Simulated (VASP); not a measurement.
Wanted: the native input for a VASP 6.6.1 run.

| Property | Result |
| --- | --- |
| Task | single point |
| Functional | PBEsol |
| Potentials or basis | VASP PAW PBE potentials, release 64 (Yb) |
| Cutoff | 600 eV |
| k mesh | 7 × 7 × 7 |
| Occupations | gaussian, width 0.05 eV |
| Spin | no spin polarisation |
| Dipole correction | no |
| Further INCAR settings | ALGO = Normal; EDIFF = 1e-06; NBANDS = 18 |

The structure of Yb lies in POSCAR:

```
Yb
1.0
   -2.1514830000      2.1514830000      2.1514830000
    2.1514830000     -2.1514830000      2.1514830000
    2.1514830000      2.1514830000     -2.1514830000
Yb
1
Direct
    0.0000000000      0.0000000000      0.0000000000
```

This isn't the form of Yb at room conditions, which is fcc.

One way to write it, as run:

INCAR

```
SYSTEM = Yb
ALGO = Normal
EDIFF = 1E-6
ENCUT = 600
GGA = PS
GGA_COMPAT = .FALSE.
ISIF = 2
ISMEAR = 0
LASPH = .TRUE.
LCHARG = .FALSE.
LMAXMIX = 6
LREAL = .FALSE.
LWAVE = .FALSE.
NBANDS = 18
NELM = 200
PREC = Accurate
SIGMA = 0.05
```

KPOINTS

```
k-points
0
G
  7 7 7
  0 0 0
```

Potentials or basis: VASP PAW PBE potentials, release 64 (Yb).

Launch:

```bash
$ cat potpaw_PBE.64/Yb/POTCAR > POTCAR
$ mpirun -np 1 vasp_std > vasp.out
```

Results of the run:

```
Pressure               : -2.6 GPa
Band gap on the k mesh : zero (bands 12 and 13 overlap by 0.29 eV)
```

Caveat: the PAW data sets were made with another functional, which shifts forces and pressure a little; spin-orbit coupling is left out, which moves the levels of the heavy elements.

It took 36 s on 1 thread of Intel Xeon 8481C, with other jobs on the host, peak memory 0.19 GiB.
